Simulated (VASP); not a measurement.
The system is ZrNb2N4.

```
Zr Nb N
1.0
    -2.35043    2.35043    4.36876
     2.35043   -2.35043    4.36876
     2.35043    2.35043   -4.36876
Zr Nb N
1 2 4
Direct
  0.50000 0.50000 0.00000
  0.75000 0.25000 0.50000
  0.25000 0.75000 0.50000
  0.63021 0.63021 0.49347
  0.13674 0.13674 0.50653
  0.36979 0.86326 0.00000
  0.86326 0.36979 0.00000
```

The cell was built from a structure type or drawn by symmetry, and may not be a known phase.

| Property | Result |
| --- | --- |
| Program | VASP 6.6.1 |
| Task | relaxation of cell and atoms |
| Functional | PBE |
| Potentials or basis | VASP PAW PBE potentials, release 64 (Zr_sv, Nb_sv, N) |
| Cutoff | 600 eV |
| k mesh | 4 × 4 × 4 |
| Occupations | gaussian, width 0.15 eV |
| Spin | no spin polarisation |

At the start: pressure 17.5 GPa; volume 13.79 Å³/atom.

Problem. How do energy, volume and symmetry change on relaxing?

Solution. Over 13 steps the energy falls by 291.7 meV/atom and the volume is 15.92 Å³/atom (+15.4 %); space group I-42m (No. 121, to 0.1 Å) before and after.

Step by step:
| step | energy change (eV) | largest force (eV/Å) | pressure (GPa) | volume (Å³) |
| --- | --- | --- | --- | --- |
| 1 | 0.0000 | 4.0042 | 17.50 | 96.54 |
| 2 | -0.2945 | 2.2131 | -18.95 | 119.16 |
| 3 | -1.2497 | 1.6537 | -5.96 | 107.36 |
| 4 | -1.2518 | 1.6624 | -5.30 | 106.93 |
| 5 | -1.6199 | 0.7473 | 5.08 | 103.61 |
| 6 | -1.6256 | 0.6835 | 3.84 | 103.95 |
| 7 | -1.8333 | 0.7584 | 0.93 | 107.46 |
| 8 | -1.9084 | 0.9522 | -3.87 | 114.02 |
| 9 | -1.9296 | 0.8947 | -2.25 | 111.74 |
| 10 | -2.0333 | 0.1881 | 1.76 | 110.36 |
| 11 | -2.0350 | 0.2453 | 1.30 | 110.52 |
| 12 | -2.0315 | 0.2405 | -1.97 | 112.54 |
| 13 | -2.0422 | 0.0364 | -0.21 | 111.42 |

Final structure:
```xyz
7
Lattice="-2.3538 2.3538 5.0275 2.3538 -2.3538 5.0275 2.3538 2.3538 -5.0275" Properties=species:S:1:pos:R:3 pbc="T T T"
Zr    0.0000    0.0000    5.0275
Nb    0.0000    2.3538    2.5137
Nb    2.3538    0.0000    2.5137
N     1.1045    1.1045    3.6113
N     1.2494    1.2494   -1.4162
N     1.1045   -1.1045    6.4436
N    -1.1045    1.1045    6.4436
```

Caveat: the k points lie up to 0.37 Å⁻¹ apart in the final cell, too coarse for converged energies and pressures of a metal; the volume moved by over 15 % at a fixed basis, so the end points are rough; the relaxation stopped at a loose force limit of 0.08 eV/Å, so its end isn't a converged minimum.

Time and hardware: the PBE cell relaxation behind this (7 atoms in its input) took 23 min (wall time) on one MPI rank of Intel Xeon Platinum 8375C (Ice Lake). Command: `mpirun -np 1 vasp_std > vasp.out`. The host was shared, so the time is rough.
